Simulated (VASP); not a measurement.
# GaN: vibrations by perturbation theory with PBE

Crystal: GaN.

```
Ga N
1.0
     0.00000    2.25350    2.25350
     2.25350    0.00000    2.25350
     2.25350    2.25350    0.00000
Ga N
1 1
Cartesian
  0.0000 0.0000 0.0000
  3.3803 3.3803 3.3803
```

- Program: VASP 6.6.1
- Task: vibrations by perturbation theory
- Functional: PBE
- Potentials or basis: VASP PAW PBE potentials, release 64 (Ga_d, N)
- Cutoff: 600 eV
- k mesh: 7 × 7 × 7
- Occupations: gaussian, width 0.01 eV
- Spin: no spin polarisation
- Dipole correction: no
- Further INCAR settings: ALGO = Normal; EDIFF = 1e-08; IBRION = 8; NSW = 1

```json
{
 "Highest phonon frequency at Γ, LO-TO splitting left out": "534 cm⁻¹"
}
```

Phonon frequencies in cm⁻¹ (negative: imaginary):
```csv
q point,frequencies
"(0.000, 0.000, 0.000)",0 0 0 534 534 534
```

Wall time 2.4 min on 1 thread of Intel Xeon 8481C, on a shared host, peak memory 0.22 GiB.

Caveat: the cell stands under pressure or tension, which shifts response properties.
